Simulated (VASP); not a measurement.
# BaGaSiCl (R3m) in VASP: relaxation of cell and atoms with PBE

Aim: the relaxation of cell and atoms of BaGaSiCl with PBE.

All numbers are computed with VASP 6.6.1; they aren't measurements. Logs are shortened: lines on timing, memory, paths and dates and some standing lists are left out, and cuts for length are marked.

## (1) The cell of the first run

It takes space group R3m (No. 160, trigonal). Conventional cell: a = 5.409 Å, b = 5.409 Å, c = 11.258 Å, α = 90.00°, β = 90.00°, γ = 120.00°. Ba (site symmetry 3m) has 4 Cl at 3.13 to 3.57 Å and 4 Si at 3.15 to 4.16 Å and 6 Ga at 3.49 to 3.82 Å within 4.2 Å. Ga (site symmetry 3m) has 1 Cl at 1.74 Å and 1 Si at 1.78 Å within 2.3 Å. Within 2.4 Å of Si (site symmetry 3m) lie 1 Ga at 1.78 Å. Within 2.3 Å of Cl (site symmetry 3m) lie 1 Ga at 1.74 Å.

The cell was generated, and may not be a known phase.

## (2) Relaxation of cell and atoms, PBE

The input, INCAR:

```
SYSTEM = BaGaSiCl
  PREC = Accurate
  ENCUT = 500
  EDIFF = 1E-7
  ISMEAR = 0
  SIGMA = 0.15
  LREAL = .FALSE.
  LASPH = .TRUE.
  NELM = 120
  ALGO = Normal
  ISIF = 3
  LWAVE = .FALSE.
  LCHARG = .FALSE.
  GGA = PE
  IBRION = 2
  NSW = 36
  EDIFFG = -0.08
  GGA_COMPAT = .FALSE.
  NELMIN = 4
```

The input, KPOINTS:

```
regular mesh
0
G
  3 3 3
  0 0 0
```

The input, POSCAR:

```
BaGaSiCl
1.0
    2.7044958900      1.5614414300      3.7527534600
   -2.7044958900      1.5614414300      3.7527534600
    0.0000000000     -3.1228828600      3.7527534600
Ba Ga Si Cl
1 1 1 1
Direct
    0.7133148100      0.7133148100      0.7133148100
    0.2413060700      0.2413060700      0.2413060700
    0.0830847200      0.0830847200      0.0830847200
    0.3959656600      0.3959656600      0.3959656600
```

Potentials or basis: VASP PAW PBE potentials, release 64 (Ba_sv, Ga_d, Si, Cl).

On the command line:

```console
$ cat potpaw_PBE.64/Ba_sv/POTCAR potpaw_PBE.64/Ga_d/POTCAR potpaw_PBE.64/Si/POTCAR potpaw_PBE.64/Cl/POTCAR > POTCAR
$ mpirun -np 1 vasp_std > vasp.out
```

OUTCAR:

```text
SYSTEM = BaGaSiCl
   PREC = Accurate
   ENCUT = 500
   EDIFF = 1E-7
   ISMEAR = 0
   LREAL = .FALSE.
   LASPH = .TRUE.
   NELM = 120
   ISIF = 3
   GGA = PE
   IBRION = 2
   NSW = 36
   EDIFFG = -0.08
   NELMIN = 4

 ion  position               nearest neighbor table
   1  0.713  0.713  0.713-   4 3.13   4 3.13   4 3.13   3 3.15   3 3.15   3 3.15   2 3.49   2 3.49
                             2 3.49   4 3.57   2 3.82   2 3.82   2 3.82
   2  0.241  0.241  0.241-   4 1.74   3 1.78   1 3.49   1 3.49   1 3.49   1 3.82   1 3.82   1 3.82

   3  0.083  0.083  0.083-   2 1.78   1 3.15   1 3.15   1 3.15
   4  0.396  0.396  0.396-   2 1.74   1 3.13   1 3.13   1 3.13   1 3.57

  LATTYP: Found a trigonal (rhomboedric) cell.
 ALAT       =     4.8821671305
 COS(alpha) =     0.3862699865

  Lattice vectors:

 A1 = (   2.7044958900,   1.5614414300,   3.7527534600)
 A2 = (  -2.7044958900,   1.5614414300,   3.7527534600)
 A3 = (   0.0000000000,  -3.1228828600,   3.7527534600)

Analysis of symmetry for initial positions (statically):
=====================================================================
 Subroutine PRICEL returns:
 Original cell was already a primitive cell.

 Routine SETGRP: Setting up the symmetry group for a
 trigonal (rhombohedral) supercell.

 Subroutine GETGRP returns: Found  6 space group operations
 (whereof  6 operations were pure point group operations)
 out of a pool of 12 trial point group operations.

The static configuration has the point symmetry C_3v.

Analysis of symmetry for dynamics (positions and initial velocities):
=====================================================================
 Subroutine PRICEL returns:
 Original cell was already a primitive cell.

 Routine SETGRP: Setting up the symmetry group for a
 trigonal (rhombohedral) supercell.

 Subroutine GETGRP returns: Found  6 space group operations
 (whereof  6 operations were pure point group operations)
 out of a pool of 12 trial point group operations.

The dynamic configuration has the point symmetry C_3v.

 Subroutine INISYM returns: Found  6 space group operations
 (whereof  6 operations are pure point group operations),
 and found     1 'primitive' translations

----------------------------------------------------------------------------------------

                                     Primitive cell

  volume of cell :      95.0853

  direct lattice vectors                    reciprocal lattice vectors
     2.704495890  1.561441430  3.752753460     0.184877338  0.106738981  0.088823670
    -2.704495890  1.561441430  3.752753460    -0.184877338  0.106738981  0.088823670
[... 88 lines left out ...]
   IMIX   =      4    mixing-type and parameters
     AMIX     =   0.40;   BMIX     =  1.00
     AMIX_MAG =   1.60;   BMIX_MAG =  1.00
  volume/ion in A,a.u.               =      23.77       160.42
  Fermi-wavevector in a.u.,A,eV,Ry     =   1.161975  2.195814 18.370387  1.350185
  Thomas-Fermi vector in A             =   2.298541
   LORBIT       =      0    0 simple, 1 ext, 2 COOP (PROOUT), +10 PAW based schemes
   GGA     = PE    functional components
   LHFCALC =     F    Hartree Fock is set to
   AEXX    =    0.0000 exact exchange contribution
   IVDW    =     0    specifies the selected vdW correction
   LEPSILON=     F    determine dielectric tensor
   LRPA    =     F    only Hartree local field effects (RPA)
 conjugate gradient relaxation of ions
 non-spin polarized calculation
 Gauss-broadening in eV      SIGMA  =   0.15
  energy-cutoff  :      500.00
  volume of cell :       95.09
 maximum number of plane-waves:      2424
   NGX = 17   NGY = 17   NGZ = 17

--------------------------------------- Ionic step        1  -------------------------------------------

 number of electron      33.9999990 magnetization

 Free energy of the ion-electron system (eV)
  ---------------------------------------------------
  ext. energy  EPLUGINS =         0.00000000
  ---------------------------------------------------
  free energy    TOTEN  =        -7.42420572 eV

  energy without entropy =       -7.42420572  energy(sigma->0) =       -7.42420572

------------------------ aborting loop because EDIFF is reached ----------------------------------------

  FORCE on cell =-STRESS in cart. coord.  units (eV):
  Direction    XX          YY          ZZ          XY          YZ          ZX
  --------------------------------------------------------------------------------------
  -------------------------------------------------------------------------------------
  Total        7.9879649      7.9879649     50.8890034      0.0000000      0.0000000      0.0000000
  in kB      134.5963925    134.5963924    857.4745116      0.0000000      0.0000000      0.0000000
  external PRESSURE =     375.5557655 kB  Pullay stress =       0.0000000 kB
[... 95 lines left out ...]
  FREE ENERGIE OF THE ION-ELECTRON SYSTEM (eV)
  ---------------------------------------------------
  free  energy   TOTEN  =       -11.6733646853 eV

  energy  without entropy=      -11.5999957718  energy(sigma->0) =      -11.63668023

 E-fermi :   3.1225     XC(G=0):  -9.0950

 val. band max:        3.0469888811   @ k =   0.3333   0.3333   0.0000
 cond. band min:       3.2008578490   @ k =   0.3333   0.3333   0.3333
 fundamental gap:      0.1538689679
 Fermi energy:         3.1224717399

 k-point     1 :       0.0000    0.0000    0.0000
  band No.  band energies     occupation
      1     -24.4509      2.00000
      2     -12.0322      2.00000
      3     -11.5906      2.00000
      4     -11.5906      2.00000
      5     -11.5711      2.00000
      6     -11.5711      2.00000
[... 133 lines left out ...]
     20       6.0218      0.00000
     21       6.3155      0.00000

[... ionic steps 4 to 18 ...]

--------------------------------------- Ionic step       19  -------------------------------------------

 number of electron      33.9999988 magnetization

------------------------ aborting loop because EDIFF is reached ----------------------------------------
[... 71 lines left out ...]
--------------------------------------- Ionic step       21  -------------------------------------------

 number of electron      33.9999986 magnetization

 Free energy of the ion-electron system (eV)
  ---------------------------------------------------
  ext. energy  EPLUGINS =         0.00000000
  ---------------------------------------------------
  free energy    TOTEN  =       -13.94069540 eV

  energy without entropy =      -13.92563080  energy(sigma->0) =      -13.93316310

 E-fermi :   3.8684     XC(G=0):  -9.5271

 val. band max:        3.7580619846   @ k =   0.3333   0.3333   0.0000
 cond. band min:       4.1294482215   @ k =   0.3333  -0.0000   0.0000
 fundamental gap:      0.3713862369
 Fermi energy:         3.8684013007

 k-point     1 :       0.0000    0.0000    0.0000
  band No.  band energies     occupation
      1     -23.5745      2.00000
      2     -11.5754      2.00000
      3     -10.8472      2.00000
      4     -10.8472      2.00000
      5     -10.8348      2.00000
      6     -10.8348      2.00000
[... 164 lines left out ...]
  FREE ENERGIE OF THE ION-ELECTRON SYSTEM (eV)
  ---------------------------------------------------
  free  energy   TOTEN  =       -13.9406953970 eV

  energy  without entropy=      -13.9256307978  energy(sigma->0) =      -13.93316310

 reached required accuracy - stopping structural energy minimisation
```

OSZICAR:

```text
N       E                     dE             d eps       ncg     rms          rms(c)
DAV:   1     0.309576095848E+03    0.30958E+03   -0.15241E+04   257   0.188E+03
DAV:   2     0.297001609806E+02   -0.27988E+03   -0.26832E+03   288   0.452E+02
DAV:   3    -0.688736399580E+01   -0.36588E+02   -0.36119E+02   329   0.133E+02
[... 258 lines left out ...]
DAV:   4    -0.139406974235E+02    0.14286E-03   -0.33474E-04   387   0.158E-01    0.294E-02
DAV:   5    -0.139406935484E+02    0.38752E-05   -0.41842E-05   327   0.499E-02    0.110E-02
DAV:   6    -0.139406946787E+02   -0.11303E-05   -0.48393E-06   350   0.170E-02    0.389E-03
DAV:   7    -0.139406954656E+02   -0.78695E-06   -0.62872E-07   307   0.740E-03    0.111E-03
DAV:   8    -0.139406953970E+02    0.68665E-07   -0.71415E-08   146   0.277E-03
  21 F= -.13940695E+02 E0= -.13933163E+02  d E =-.250304E-02
```

Wall time 7 min (1 thread of AMD EPYC 7R13, shared host); peak memory 0.22 GiB.

Results:

* Free energy: -13.9407 eV
* Relaxed volume: 25.62 Å³/atom
* Relaxed cell: a = 5.251 Å, b = 5.251 Å, c = 5.251 Å, α = 60.05°, β = 60.05°, γ = 60.05°
* Space group after relaxing (to 0.1 Å): R3m (No. 160)
* Energy gained by relaxing: 1629.1 meV/atom
* Ionic steps: 21
* Pressure after relaxing: 0.0 GPa
* Largest force after relaxing: 0.078 eV/Å
* Band gap on the k mesh: zero (bands 17 and 18 overlap by 0.35 eV)

Forces in eV/Å, atoms in the order of the input:
```
Ba   0.000  0.000 -0.016
Ga   0.000  0.000  0.057
Si   0.000  0.000  0.037
Cl   0.000  0.000 -0.078
```

Step by step:
```
step  energy change (eV)  largest force (eV/Å)  pressure (GPa)  volume (Å³)
   1              0.0000               15.3582           37.56        95.09
   2             -3.8943                0.2248           -4.89       184.43
   3             -4.2492                0.2789           -4.37       174.14
   4             -4.4803                0.3247           -3.98       166.57
   5             -5.1616                0.9574           -0.24       128.67
   6             -5.1583                0.9845            0.11       126.87
   7             -5.2812                0.9344           -0.33       127.39
   8             -5.5153                1.1778           -0.68       128.39
   9             -5.5354                1.6716           -0.26       128.56
  10             -5.6211                1.5751           -0.54       128.58
  11             -5.7899                1.0705           -0.92       128.52
  12             -5.7955                0.9549           -0.78       128.43
  13             -5.9555                0.7026           -1.49       126.10
  14             -6.2599                0.3049           -2.71       118.86
  15             -6.2554                1.4247            0.95       103.50
  16             -6.3721                0.5368           -2.45       113.05
  17             -6.5030                0.2336            0.77       100.46
  18             -6.5059                0.2774            0.27       101.85
  19             -6.5139                0.1008           -0.10       102.75
  20             -6.5140                0.0961           -0.13       102.83
  21             -6.5165                0.0778           -0.02       102.48
```

Final structure:
```yaml
crystal:
  lattice:
    - [2.62738, 1.51692, 4.28542]
    - [-2.62738, 1.51692, 4.28542]
    - [0.00000, -3.03384, 4.28542]
  atoms:
    - { symbol: Ba, position: [0.73389, 0.73389, 0.73389] }
    - { symbol: Ga, position: [0.22888, 0.22888, 0.22888] }
    - { symbol: Si, position: [0.98351, 0.98351, 0.98351] }
    - { symbol: Cl, position: [0.48739, 0.48739, 0.48739] }
```

Caveat: the k points lie up to 0.49 Å⁻¹ apart in the final cell; semilocal functionals underestimate gaps, and a narrow one can read as zero; spin-orbit coupling is left out, which moves the levels of the heavy elements; the relaxation stopped at a loose force limit of 0.08 eV/Å, so its end isn't a converged minimum.

The gap in the log of VASP goes by the Fermi energy; the results here count the filled bands.